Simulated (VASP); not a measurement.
Input of a VASP 6.6.1 run:

Contents of INCAR:

```
SYSTEM = Si
ALGO     = Normal         ! electronic algorithm
EDIFF    = 1E-8           ! SCF threshold, eV
ENCUT    = 400            ! plane-wave cutoff, eV
GGA      = CA             ! functional
GGA_COMPAT= .False.      
ISIF     = 2              ! what is computed and relaxed
ISMEAR   = -1             ! smearing method
LASPH    = .True.         ! aspherical terms in the spheres
LCHARG   = .False.        ! write CHGCAR
LEFG     = .True.       
LREAL    = .False.        ! projectors in reciprocal space
LWAVE    = .False.        ! write WAVECAR
NBANDS   = 8              ! bands
NELM     = 120            ! most SCF steps
PREC     = Accurate       ! precision mode
SIGMA    = 0.03           ! smearing width, eV
```

The input KPOINTS:

```
k-points
0
Gamma
  14 14 14
  0 0 0
```

The input POSCAR:

```
Si
1.0
    2.5323493578      0.0000000000      0.0000000000
    0.0000000000      2.5323493578      0.0000000000
    0.0000000000      0.0000000000      2.5323493578
Si
1
Direct
    0.0000000000      0.0000000000      0.0000000000
```

Potentials or basis: VASP PAW LDA potentials, release 64 (Si).

Run with:

```sh
$ cat potpaw_LDA.64/Si/POTCAR > POTCAR
$ mpirun -np 1 vasp_std > vasp.out
```

Question: Predict the pressure.

Answer: -3.6 GPa.

Question: Predict the band gap on the k mesh.

Answer: Zero (bands 2 and 3 overlap by 10.32 eV).

Caveat: the cell stands under tension.

Run time: the VASP run behind this needed 8.2 s (wall time) on one MPI rank of Intel Xeon 6975P-C (Granite Rapids). The host was shared with other jobs.
